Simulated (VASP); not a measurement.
## GaMoS2N (an interface model): single point with PBEsol+D3(BJ)

System: GaMoS2N (an interface model).

```
S Mo Ga N
1.0
     3.14779    0.00000    0.00000
    -1.57390    2.72607    0.00000
     0.00000    0.00000   21.32000
S Mo Ga N
2 1 1 1
Direct
  0.66667 0.33333 0.35775
  0.66667 0.33333 0.50340
  0.33333 0.66667 0.43062
  0.33333 0.66667 0.63885
  0.00000 0.00000 0.64068
```

```json
{
  "Program": "VASP 6.6.1",
  "Task": "single point",
  "Functional": "PBEsol",
  "Dispersion": "D3(BJ)",
  "Potentials or basis": "VASP PAW PBE potentials, release 64 (S, Mo_sv, Ga_d, N)",
  "Cutoff": "520 eV",
  "k mesh": "12 × 12 × 1",
  "Occupations": "gaussian, width 0.04 eV",
  "Spin": "no spin polarisation"
}
```

| Item | Value |
| --- | --- |
| Largest force | 0.010 eV/Å |
| Band gap on the k mesh | 1.51 eV |
| Dispersion energy per atom | -0.235 eV |

Forces on the atoms (eV/Å):
```
S    0.000  0.000  0.001
S    0.000  0.000 -0.003
Mo   0.000  0.000 -0.002
Ga   0.000  0.000  0.010
N    0.000  0.000 -0.005
```

Levels at points of the mesh, in eV from the valence-band top:
```
           k point  band 20  band 21  band 22  band 23  band 24  band 25
(0.00, 0.00, 0.00)    -0.20    -0.20    -0.17     2.60     2.60     2.88
(0.50, 0.00, 0.00)    -1.19    -0.99    -0.37     2.12     2.64     3.37
```

It took 6.8 min on 1 thread of Intel Xeon 8481C (shared host), peak memory 0.37 GiB.

Caveat: the PAW data sets were made with another functional, which shifts forces and pressure a little.
